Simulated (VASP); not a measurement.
Set up this calculation in VASP 6.6.1, as the native input.

| Property | Result |
| --- | --- |
| Task | single point |
| Functional | PBE |
| Potentials or basis | VASP PAW PBE potentials, release 64 (Cs_sv, Os, C, N) |
| Cutoff | 520 eV |
| k mesh | 4 × 4 × 4 |
| Occupations | gaussian, width 0.1 eV |
| Spin | collinear spin |
| Starting moments | [0.0, 0.0, 1.0, 1.0, 0.0, 0.0, 0.0, 0.0, 0.0, 0.0, 0.0, 0.0, 0.0, 0.0, 0.0, 0.0] μB |
| Dipole correction | no |
| Further INCAR settings | LREAL = Auto; ALGO = Normal; EDIFF = 1e-06; NBANDS = 62 |

The structure of CsOsC3N3 lies in POSCAR:

```
CsOsC3N3
1.0
    0.0000000000      5.0510000000      5.0510000000
    5.0510000000      0.0000000000      5.0510000000
    5.0510000000      5.0510000000      0.0000000000
Cs Os C N
2 2 6 6
Direct
    0.2500000000      0.2500000000      0.2500000000
    0.7500000000      0.7500000000      0.7500000000
    0.0000000000      0.0000000000      0.0000000000
    0.5000000000      0.5000000000      0.5000000000
    0.8123143900      0.1876856100      0.1876856100
    0.1876856100      0.8123143900      0.1876856100
    0.1876856100      0.1876856100      0.8123143900
    0.1876856100      0.8123143900      0.8123143900
    0.8123143900      0.1876856100      0.8123143900
    0.8123143900      0.8123143900      0.1876856100
    0.6964957400      0.3035042600      0.3035042600
    0.3035042600      0.6964957400      0.3035042600
    0.3035042600      0.3035042600      0.6964957400
    0.3035042600      0.6964957400      0.6964957400
    0.6964957400      0.3035042600      0.6964957400
    0.6964957400      0.6964957400      0.3035042600
```

These files were run (other wordings do the same):

INCAR

```
  ALGO = Normal
  EDIFF = 1E-6
  ENCUT = 520
  GGA = PE
  ISIF = 2
  ISMEAR = 0
  ISPIN = 2
  LASPH = T
  LCHARG = F
  LMAXMIX = 4
  LORBIT = 11
  LREAL = Auto
  LWAVE = F
  MAGMOM = 0 0 1 1 0 0 0 0 0 0 0 0 0 0 0 0
  NBANDS = 62
  NELM = 150
  PREC = Accurate
  SIGMA = 0.1
```

KPOINTS

```
k-points
0
Gamma
  4 4 4
```

Potentials or basis: VASP PAW PBE potentials, release 64 (Cs_sv, Os, C, N).

Run with:

```sh
$ cat potpaw_PBE.64/Cs_sv/POTCAR potpaw_PBE.64/Os/POTCAR potpaw_PBE.64/C/POTCAR potpaw_PBE.64/N/POTCAR > POTCAR
$ mpirun -np 1 vasp_std > vasp.out
```

It gave:

```
Pressure                                              : 14.8 GPa
Largest force                                         : 2.248 eV/Å
Band gap on the k mesh                                : 2.33 eV (least direct gap 2.34 eV)
Net moment                                            : 0.00 μB per cell
Valence electrons inside the program's atomic spheres : Cs 6.57; Os 8.89, 7.78; C 2.67; N 3.94
```

Caveat: the cell stands under pressure; spin-orbit coupling is left out, which moves the levels of the heavy elements; forces of over 1 eV/Å act on the atoms, so gaps and moduli don't describe the material at rest.

Run time: 6 min on 1 thread of Intel(R) Xeon(R) 6975P-C (Granite Rapids), on a shared host, peak memory 0.6 GiB.
